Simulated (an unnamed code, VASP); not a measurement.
**Two plane-wave programs on Hf**

The input INCAR:

```
PREC = Accurate
ENCUT = 400
EDIFF = 1E-6
ISMEAR = 1
SIGMA = 0.1
LREAL = False
LASPH = True
NELM = 120
ALGO = Normal
ISIF = 2
LWAVE = False
LCHARG = False
LDIPOL = True
IDIPOL = 3
DIPOL = 0.5 0.5 0.377
GGA = PS
IVDW = 12
NBANDS = 22
GGA_COMPAT = False
NELMDL = -8
```

Contents of KPOINTS:

```
Automatic mesh
0
Gamma
  12 12 1
```

POSCAR

```
Hf
1.0
    3.1257956439      0.0000000000      0.0000000000
   -1.5628978220      2.7070184347      0.0000000000
    0.0000000000      0.0000000000     24.9702770678
Hf
3
Direct
    0.6666666667      0.3333333333      0.2803332931
    0.3333333333      0.6666666667      0.3757453352
    0.6666666667      0.3333333333      0.4759152168
```

Input for the unnamed code:

```yaml
crystal:
  lattice:
    - [3.1257956439, 0.0, 0.0]
    - [-1.562897822, 2.7070184347, 0.0]
    - [0.0, 0.0, 24.9702770678]
  atoms:
    - { symbol: Hf, position: [0.6666666667, 0.3333333333, 0.2803332931] }
    - { symbol: Hf, position: [0.3333333333, 0.6666666667, 0.3757453352] }
    - { symbol: Hf, position: [0.6666666667, 0.3333333333, 0.4759152168] }
basis:
  ecutwfc: 420
kpoints:
  mp_grid: { grid: [12, 12, 1] }
hamiltonian:
  xc: pbesol
  dispersion: d3bj
scf:
  occupations: { method: methfessel_paxton, width: 0.1 }
  n_extra_bands: 7
  max_iter: 160
output:
  forces: true
  eigenvalues: true
  write_density: true
  write_potential: true
  elf: true
  volumetric_format: npy
efield:
  axis: 3
  dipole_correction: true
```

Alike in both runs: task single point; functional PBEsol; dispersion D3(BJ); k mesh 12 × 12 × 1; occupations methfessel-paxton of order 1, width 0.1 eV; no spin polarisation.

|  | VASP | unnamed code |
| --- | --- | --- |
| version | VASP 6.6.1 | unnamed code |
| potentials or method | VASP PAW PBE potentials, release 64 (Hf_pv) | scalar-relativistic, plane waves, PAW |
| plane-wave cutoff (eV) | 400 | 420 |
| valence electrons in the cell | 30 | 78 |

```csv
,VASP,unnamed code,unnamed code less VASP
gap on the k mesh at the Fermi level (eV),none,none,-
rms of the force components (eV/Å),0.188,0.184,-0.0044
```

VASP's potentials were made for PBE, not for PBEsol. Atom by atom the forces differ by 0.017 eV/Å (rms over components). A gap of «none» marks a metal or a gap that the smearing closes. VASP's potentials hold 30 valence electrons a cell and the unnamed code's 78, so a difference there can come from the potentials and not from the codes. The unnamed code's warnings: xc potential rough in thin density.

Spin-orbit coupling is off throughout.

How long it took:

|  | unnamed code | VASP |
| --- | --- | --- |
| wall time | 9.5 s | not given |
| run on | 2 threads | 1 core |
| processor | Intel Xeon Platinum 8375C (Ice Lake) | Intel Xeon 8259CL |
| launch command | `dft run input.yaml --threads 2 --pin off --max-ram 5120MiB --backend cpu --events-out ev --progress --plain --runs-dir out` | `mpirun -np 1 vasp_std > vasp.out` |

Each time is that of a single run on a host shared with other jobs, which can slow it. A run may also have computed things that aren't shown. The unnamed code was a development build.
